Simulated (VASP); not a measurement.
## AlSn: single point with PBE

The system is AlSn.

```
Sn Al
1.0
     4.19811    0.00000    0.00000
    -2.09905    3.63567    0.00000
     0.00000    0.00000    3.30685
Sn Al
1 1
Direct
  0.33333 0.66667 0.50000
  0.00000 0.00000 0.00000
```

```json
{"Program": "VASP 6.6.1", "Task": "single point", "Functional": "PBE", "Potentials or basis": "VASP PAW PBE potentials, release 64 (Sn_d, Al)", "Cutoff": "500 eV", "k mesh": "7 × 7 × 8", "Occupations": "gaussian, width 0.021 eV", "Spin": "no spin polarisation", "Dipole correction": "no", "Further INCAR settings": "ALGO = Normal; EDIFF = 1e-06; NBANDS = 16"}
```

The pressure is 0.2 GPa and the band gap on the k mesh is zero (an odd number of electrons rules out a gap without spin polarisation).

Stress tensor (GPa, compression positive):
```
-0.04  0.00  0.00
 0.00 -0.04  0.00
 0.00  0.00  0.76
```

Levels at points of the mesh, in eV from the Fermi level:
| k point | band 6 | band 7 | band 8 | band 9 | band 10 | band 11 |
| --- | --- | --- | --- | --- | --- | --- |
| (0.00, 0.00, 0.00) | -10.45 | -0.22 | -0.22 | 0.70 | 2.60 | 3.13 |
| (0.00, 0.00, 0.50) | -7.42 | -6.21 | 2.72 | 2.72 | 3.57 | 3.57 |

It took 20 s on 1 thread of Intel Xeon 8481C, with other jobs on the host, peak memory 0.17 GiB.

Caveat: spin-orbit coupling is left out, which moves the levels of the heavy elements.
